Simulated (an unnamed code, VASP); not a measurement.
Two plane-wave programs on ZnSe

File INCAR:

```
  PREC = Accurate
  ENCUT = 600
  EDIFF = 1E-6
  ISMEAR = 0
  SIGMA = 0.02
  LREAL = F
  LASPH = T
  NELM = 80
  ALGO = Normal
  ISIF = 3
  LWAVE = F
  LCHARG = F
  GGA = CA
  IBRION = 2
  NSW = 100
  EDIFFG = -0.002
```

KPOINTS

```
regular mesh
0
Gamma
  8 8 8
```

The input POSCAR:

```
ZnSe
1.0
    0.0000000000      2.8324425400      2.8324425400
    2.8324425400      0.0000000000      2.8324425400
    2.8324425400      2.8324425400      0.0000000000
Zn Se
1 1
Direct
    0.0000000000      0.0000000000      0.0000000000
    0.2500000000      0.2500000000      0.2500000000
```

Input for the unnamed code:

```yaml
crystal:
  lattice:
    - [0.0, 2.83244254, 2.83244254]
    - [2.83244254, 0.0, 2.83244254]
    - [2.83244254, 2.83244254, 0.0]
  atoms:
    - { symbol: Zn, position: [0.0, 0.0, 0.0] }
    - { symbol: Se, position: [0.25, 0.25, 0.25] }
basis:
  ecutwfc: 600.0
kpoints:
  mp_grid: { grid: [8, 8, 8] }
hamiltonian:
  xc: lda
  pseudopotentials: { kind: paw, paw: { folder: soft_1 } }
scf:
  occupations: { method: gaussian, width: 0.02 }
output:
  forces: true
  stress: true
  eigenvalues: true
  write_density: true
  write_potential: true
  elf: true
  volumetric_format: npy
relax:
  adjacent_minimum: "off"
  f_tol: 0.002
  max_steps: 80
  cell: { stress_tol: 0.02 }
```

Alike in both runs: task relaxation of cell and atoms; functional LDA; k mesh 8 × 8 × 8; occupations gaussian, width 0.02 eV; no spin polarisation.

|  | VASP | unnamed code |
| --- | --- | --- |
| version | VASP 6.6.1 | unnamed code |
| potentials or method | VASP PAW LDA potentials, release 64 (Zn, Se), cutoff 600 eV | scalar-relativistic, plane waves, PAW |
| valence electrons in the cell | 18 | 28 |

The unnamed code gave:

- gap on the k mesh at the Fermi level, each at its own relaxed structure (eV): 1.25
- relaxed volume (Å³/atom): 21.57
- relaxed cell length with the largest relative difference (Å): 3.937

Task: Which values does VASP return?

Result: gap on the k mesh at the Fermi level, each at its own relaxed structure (eV): 1.27; relaxed volume (Å³/atom): 21.67; relaxed cell length with the largest relative difference (Å): 3.943.

LDA's correlation is that of Perdew and Zunger in VASP and of Perdew and Wang (1992) in the unnamed code. VASP's potentials hold 18 valence electrons a cell and the unnamed code's 28, so a difference there can come from the potentials and not from the codes.

Time and hardware:

|  | unnamed code | VASP |
| --- | --- | --- |
| wall time | 22 s | not given |
| run on | 2 threads | 1 core |
| processor | Intel Xeon Platinum 8259CL (Skylake/Cascade Lake) | AMD EPYC 7R43 (Zen 3) |
| launch command | `dft run input.yaml --threads 2 --pin off --max-ram 6144MiB --backend cpu --events-out ev --progress --plain --runs-dir out` | `mpirun -np 1 vasp_std > vasp.out` |

Each time is that of a single run on a host shared with other jobs, which can slow it. The unnamed code's time covers its whole relaxation, of 5 steps. The unnamed code was a development build.
